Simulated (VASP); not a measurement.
# MoSeS in VASP: single point with PBEsol+D3(BJ)

Aim: the single point of MoSeS with PBEsol+D3(BJ).

Everything below comes from runs of VASP 6.6.1. Logs are shortened: lines on timing, memory, paths and dates and some standing lists are left out, and cuts for length are marked.

## 1. The cell of the first run

The cell holds a slab with vacuum, 3 atoms: a = 3.185 Å, b = 3.185 Å, c = 21.400 Å, α = 90.00°, β = 90.00°, γ = 120.00°.

## 2. Single point, PBEsol+D3(BJ)

INCAR

```
PREC = Accurate
ENCUT = 400
EDIFF = 1E-6
ISMEAR = 0
SIGMA = 0.04
LREAL = False
LASPH = True
NELM = 120
ALGO = Normal
ISIF = 2
LWAVE = False
LCHARG = True
LDIPOL = True
IDIPOL = 3
DIPOL = 0.5 0.5 0.425
GGA = PS
IVDW = 12
LELF = True
LVHAR = True
LVACPOTAV = True
NBANDS = 20
GGA_COMPAT = False
NELMDL = -8
```

KPOINTS

```
Automatic mesh
0
Gamma
  12 12 1
```

POSCAR

```
MoSeS
1.0
    3.1853260816      0.0000000000      0.0000000000
   -1.5926630408      2.7585733060      0.0000000000
    0.0000000000      0.0000000000     21.4000000000
S Mo Se
1 1 1
Direct
    0.6666666667      0.3333333333      0.3512196194
    0.3333333333      0.6666666667      0.4226192141
    0.6666666667      0.3333333333      0.5020409083
```

Potentials or basis: VASP PAW PBE potentials, release 64 (S, Mo_sv, Se).

Launch:

```bash
> cat potpaw_PBE.64/S/POTCAR potpaw_PBE.64/Mo_sv/POTCAR potpaw_PBE.64/Se/POTCAR > POTCAR
> mpirun -np 1 vasp_std > vasp.out
```

OUTCAR:

```text
PREC = Accurate
   ENCUT = 400
   EDIFF = 1E-6
   ISMEAR = 0
   LREAL = False
   LASPH = True
   NELM = 120
   ISIF = 2
   GGA = PS
   IVDW = 12
   NELMDL = -8
 IVDW          = 12

 ion  position               nearest neighbor table
   1  0.667  0.333  0.351-   2 2.39   2 2.39   2 2.39
   2  0.333  0.667  0.423-   1 2.39   1 2.39   1 2.39   3 2.50   3 2.50   3 2.50
   3  0.667  0.333  0.502-   2 2.50   2 2.50   2 2.50

  LATTYP: Found a hexagonal cell.
 ALAT       =     3.1853260816
 C/A-ratio  =     6.7183074674

  Lattice vectors:

 A1 = (   3.1853260816,   0.0000000000,   0.0000000000)
 A2 = (  -1.5926630408,   2.7585733060,   0.0000000000)
 A3 = (   0.0000000000,   0.0000000000,  21.4000000000)

Analysis of symmetry for initial positions (statically):
=====================================================================
 Subroutine PRICEL returns:
 Original cell was already a primitive cell.

 Routine SETGRP: Setting up the symmetry group for a
 hexagonal supercell.

 Subroutine GETGRP returns: Found  6 space group operations
 (whereof  6 operations were pure point group operations)
 out of a pool of 24 trial point group operations.

The static configuration has the point symmetry C_3v.

Analysis of symmetry for dynamics (positions and initial velocities):
=====================================================================
 Subroutine PRICEL returns:
 Original cell was already a primitive cell.

 Routine SETGRP: Setting up the symmetry group for a
 hexagonal supercell.

 Subroutine GETGRP returns: Found  6 space group operations
 (whereof  6 operations were pure point group operations)
 out of a pool of 24 trial point group operations.

The dynamic configuration has the point symmetry C_3v.

 Subroutine INISYM returns: Found  6 space group operations
 (whereof  6 operations are pure point group operations),
 and found     1 'primitive' translations

----------------------------------------------------------------------------------------

                                     Primitive cell

  volume of cell :     188.0408

  direct lattice vectors                    reciprocal lattice vectors
     3.185326082  0.000000000  0.000000000     0.313939601  0.181253113  0.000000000
    -1.592663041  2.758573306  0.000000000     0.000000000  0.362506227  0.000000000
     0.000000000  0.000000000 21.400000000     0.000000000  0.000000000  0.046728972

  length of vectors
     3.185326082  3.185326082 21.400000000     0.362506227  0.362506227  0.046728972

  position of ions in fractional coordinates (direct lattice)
     0.666666667  0.333333333  0.351219619
     0.333333333  0.666666667  0.422619214
     0.666666667  0.333333333  0.502040908

  ion indices of the primitive-cell ions
   primitive index   ion index
                 1           1
                 2           2
                 3           3

----------------------------------------------------------------------------------------

 KPOINTS: Automatic mesh

Automatic generation of k-mesh.
 Grid dimensions read from file:
 generate k-points for:   12   12    1

 Generating k-lattice:

  Cartesian coordinates                     Fractional coordinates (reciprocal lattice)
     0.026161633  0.015104426  0.000000000     0.083333333  0.000000000  0.000000000
     0.000000000  0.030208852  0.000000000     0.000000000  0.083333333  0.000000000
     0.000000000  0.000000000  0.046728972     0.000000000  0.000000000  1.000000000

  Length of vectors
     0.030208852  0.030208852  0.046728972

  Shift w.r.t. Gamma in fractional coordinates (k-lattice)
     0.000000000  0.000000000  0.000000000

 Subroutine IBZKPT returns following result:
 ===========================================

 Found     19 irreducible k-points:

 Following reciprocal coordinates:
            Coordinates               Weight
  0.000000  0.000000  0.000000      1.000000
  0.083333  0.000000  0.000000      6.000000
  0.166667  0.000000  0.000000      6.000000
  0.250000  0.000000  0.000000      6.000000
  0.333333  0.000000  0.000000      6.000000
  0.416667  0.000000  0.000000      6.000000
[... 11 lines left out ...]
  0.333333  0.250000  0.000000     12.000000
  0.333333  0.333333  0.000000      2.000000
   k-points           NKPTS =     19   k-points in BZ     NKDIM =     19   number of bands    NBANDS=     20
   number of dos      NEDOS =    301   number of ions     NIONS =      3
   total plane-waves  NPLWV =  80640
   dimension x,y,z NGX =    24 NGY =   24 NGZ =  140
   dimension x,y,z NGXF=    48 NGYF=   48 NGZF=  280
   ions per type =               1   1   1
   NGX,Y,Z   is equivalent  to a cutoff of  12.53, 12.53, 10.88 a.u.
   NGXF,Y,Z  is equivalent  to a cutoff of  25.05, 25.05, 21.75 a.u.
 SYSTEM =  unknown system
   PREC   = accura    normal or accurate (medium, high low for compatibility)
   ISTART =      0    job   : 0-new  1-cont  2-samecut
   ICHARG =      2    charge: 1-file 2-atom 10-const
   ISPIN  =      1    spin polarized calculation?
   LNONCOLLINEAR =      F non collinear calculations
   LSORBIT =      F    spin-orbit coupling
   LASPH  =      T    aspherical Exc in radial PAW
   ENCUT  =  400.0 eV  29.40 Ry    5.42 a.u.   5.19  5.19 34.90*2*pi/ulx,y,z
   NELM   =    120;   NELMIN=  2; NELMDL= -8     # of ELM steps
   EDIFF  = 0.1E-05   stopping-criterion for ELM
   LREAL  =      F    real-space projection
   EDIFFG = 0.1E-04   stopping-criterion for IOM
   NSW    =      0    number of steps for IOM
   IBRION =     -1    ionic relax: 0-MD 1-quasi-New 2-CG
   NFREE  =      0    steps in history (QN), initial steepest desc. (CG)
   ISIF   =      2    stress and relaxation
   ISYM   =      2    0-nonsym 1-usesym 2-fastsym
   POTIM  = 0.5000    time-step for ionic-motion
   TEBEG  =    0.0;   TEEND  =   0.0 temperature during run
   PSTRESS=    0.0 pullay stress
   NELECT =      26.0000    total number of electrons
   NUPDOWN=      -1.0000    fix difference up-down
   EMIN   =  10.00;   EMAX   =-10.00  energy-range for DOS
   EFERMI =   0.00;   METHOD = LEGACY
   ISMEAR =     0;   SIGMA  =   0.04  broadening in eV -4-tet -1-fermi 0-gaus
   EFERMI_NEDOS =   21; number of points for ismear=-14 and -15
   IALGO  =     38    algorithm
   IMIX   =      4    mixing-type and parameters
     AMIX     =   0.40;   BMIX     =  1.00
     AMIX_MAG =   1.60;   BMIX_MAG =  1.00
  volume/ion in A,a.u.               =      62.68       422.99
  Fermi-wavevector in a.u.,A,eV,Ry     =   0.846542  1.599733  9.750390  0.716633
  Thomas-Fermi vector in A             =   1.961906
   LORBIT       =      0    0 simple, 1 ext, 2 COOP (PROOUT), +10 PAW based schemes
   GGA     = PS    functional components
   LHFCALC =     F    Hartree Fock is set to
   AEXX    =    0.0000 exact exchange contribution
   IVDW    =    12    specifies the selected vdW correction
   LEPSILON=     F    determine dielectric tensor
   LRPA    =     F    only Hartree local field effects (RPA)
 non-spin polarized calculation
 Gauss-broadening in eV      SIGMA  =   0.04
  energy-cutoff  :      400.00
  volume of cell :      188.04
 maximum number of plane-waves:      3453
 NGX is ok and might be reduce to    24
   NGX = 11   NGY = 11   NGZ = 69

 number of electron      25.9999998 magnetization

 dipolmoment           0.000000      0.000000     -0.034307 electrons x Angstroem

 Free energy of the ion-electron system (eV)
  ---------------------------------------------------
  ext. energy  EPLUGINS =         0.00000000
  ---------------------------------------------------
  free energy    TOTEN  =       -22.47640574 eV

  energy without entropy =      -22.47640574  energy(sigma->0) =      -22.47640574

 E-fermi :  -1.8512     XC(G=0):  -3.7396

 val. band max:       -2.0307184802   @ k =   0.3333   0.3333   0.0000
 cond. band min:      -0.2913086390   @ k =   0.1667   0.1667   0.0000
 fundamental gap:      1.7394098412
 Fermi energy:        -1.8511597858

 k-point     1 :       0.0000    0.0000    0.0000
  band No.  band energies     occupation
      1     -62.6727      2.00000
      2     -36.9051      2.00000
      3     -36.6416      2.00000
      4     -36.6416      2.00000
      5     -16.4670      2.00000
      6     -15.0862      2.00000
[... 12 lines left out ...]
     19       3.6221      0.00000
     20       3.7468      0.00000

 k-point     2 :       0.0833    0.0000    0.0000
  band No.  band energies     occupation
      1     -62.6701      2.00000
      2     -36.8997      2.00000
      3     -36.6673      2.00000
      4     -36.6474      2.00000
      5     -16.3601      2.00000
      6     -15.0332      2.00000
[... 12 lines left out ...]
     19       3.7654      0.00000
     20       3.9403      0.00000

 k-point     3 :       0.1667    0.0000    0.0000
  band No.  band energies     occupation
      1     -62.6632      2.00000
      2     -36.8853      2.00000
      3     -36.7376      2.00000
      4     -36.6634      2.00000
      5     -16.0542      2.00000
      6     -14.8822      2.00000
[... 12 lines left out ...]
     19       4.1679      0.00000
     20       4.3637      0.00000

 k-point     4 :       0.2500    0.0000    0.0000
  band No.  band energies     occupation
      1     -62.6537      2.00000
      2     -36.8658      2.00000
      3     -36.8323      2.00000
      4     -36.6852      2.00000
      5     -15.5950      2.00000
      6     -14.6587      2.00000
[... 314 lines left out ...]
 k-point    18 :       0.3333    0.2500    0.0000
  band No.  band energies     occupation
      1     -62.6312      2.00000
      2     -36.9529      2.00000
      3     -36.8375      2.00000
      4     -36.8190      2.00000
      5     -14.2396      2.00000
      6     -13.9675      2.00000
[... 12 lines left out ...]
     19       5.9501      0.00000
     20       7.0567      0.00000

 k-point    19 :       0.3333    0.3333    0.0000
  band No.  band energies     occupation
      1     -62.6299      2.00000
      2     -36.9247      2.00000
      3     -36.8811      2.00000
      4     -36.8162      2.00000
      5     -14.1554      2.00000
      6     -13.9116      2.00000
[... 12 lines left out ...]
     19       5.1577      0.00000
     20       7.4318      0.00000

------------------------ aborting loop because EDIFF is reached ----------------------------------------

 Edisp (eV)   -0.80718

 E8    (eV) :    -0.5402

  FORCE on cell =-STRESS in cart. coord.  units (eV):
  Direction    XX          YY          ZZ          XY          YZ          ZX
  --------------------------------------------------------------------------------------
  -------------------------------------------------------------------------------------
  Total      -0.30201    -0.30201    -0.00123     0.00000     0.00000     0.00000
  in kB      -2.57325    -2.57325    -0.01051     0.00000     0.00000     0.00000
  external pressure =       -1.72 kB  Pullay stress =        0.00 kB

 VOLUME and BASIS-vectors are now :
 -----------------------------------------------------------------------------
  energy-cutoff  :      400.00
  volume of cell :      188.04
      direct lattice vectors                 reciprocal lattice vectors
     3.185326082  0.000000000  0.000000000     0.313939601  0.181253113  0.000000000
    -1.592663041  2.758573306  0.000000000     0.000000000  0.362506227  0.000000000
     0.000000000  0.000000000 21.400000000     0.000000000  0.000000000  0.046728972

 POSITION                                       TOTAL-FORCE (eV/Angst)
 -----------------------------------------------------------------------------------
      1.59266      0.91952      7.51610        -0.000000      0.000000     -0.004821
     -0.00000      1.83905      9.04405         0.000000     -0.000000     -0.059980
      1.59266      0.91952     10.74368        -0.000000      0.000000      0.064801
 -----------------------------------------------------------------------------------
    total drift:                                0.000000     -0.000000     -0.000422

  FREE ENERGIE OF THE ION-ELECTRON SYSTEM (eV)
  ---------------------------------------------------
  free  energy   TOTEN  =       -23.2835810615 eV

  energy  without entropy=      -23.2835810615  energy(sigma->0) =      -23.28358106

 vacuum level on the upper side and lower side of the slab         3.267         3.974
```

It took 93 s on 1 thread of Intel Xeon 8481C, shared host; peak memory 0.28 GiB.

Results:

```yaml
Free_energy: -23.2836 eV
Largest_force: 0.065 eV/Å
Band_gap_on_the_k_mesh: 1.74 eV (least direct gap 1.76 eV)
Dispersion_energy_per_atom: -0.269 eV
```

Forces in eV/Å, atoms in the order of the input:
```
S    0.000  0.000 -0.005
Mo   0.000  0.000 -0.060
Se   0.000  0.000  0.065
```

Caveat: the PAW data sets were made with another functional, which shifts forces and pressure a little.
